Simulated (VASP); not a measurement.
Input of a VASP 6.6.1 run:

INCAR

```
  PREC = Accurate
  ENCUT = 400
  EDIFF = 1E-6
  ISMEAR = -1
  SIGMA = 0.05
  LREAL = F
  LASPH = T
  NELM = 120
  ALGO = Normal
  ISIF = 2
  LWAVE = F
  LCHARG = F
  GGA = PE
  NBANDS = 44
  GGA_COMPAT = F
```

The input KPOINTS:

```
Automatic mesh
0
Gamma
  4 4 2
```

File POSCAR:

```
Y2InSnAu2
1.0
    2.4543070000      4.0727710000     -0.0347400000
   -2.2258720000      3.9408840000     -0.0235210000
   -0.0178430000     -0.0534980000      7.4233390000
In Sn Y Au
1 1 2 2
Direct
    0.6615454760      0.6494920997      0.4834620638
    0.3166047173      0.3580608708      0.9565940337
    0.9681558222     -0.0002875050      0.2499893876
    0.9715406558      0.0368271005      0.7394283802
    0.6832311862      0.6499990386      0.0740583286
    0.3321540301      0.3182941955      0.5699054871
```

Potentials or basis: VASP PAW PBE potentials, release 64 (In_d, Sn_d, Y_sv, Au).

Launch:

```sh
$ cat potpaw_PBE.64/In_d/POTCAR potpaw_PBE.64/Sn_d/POTCAR potpaw_PBE.64/Y_sv/POTCAR potpaw_PBE.64/Au/POTCAR > POTCAR
$ mpirun -np 1 vasp_std > vasp.out
```

Q: What does it give for the largest force?

A: 0.965 eV/Å.

Q: What does it give for the pressure?

A: 4.4 GPa.

Stress tensor (GPa, compression positive):
```
 2.40 -1.81  0.71
-1.81  5.81  0.77
 0.71  0.77  5.12
```

Caveat: the k points lie up to 0.42 Å⁻¹ apart, too coarse for converged energies and pressures of a metal.

The PBE single point behind this (6 atoms in its input) took 87 s (wall time) on one MPI rank of Intel Xeon (Emerald Rapids). The host was shared, so the time is rough.
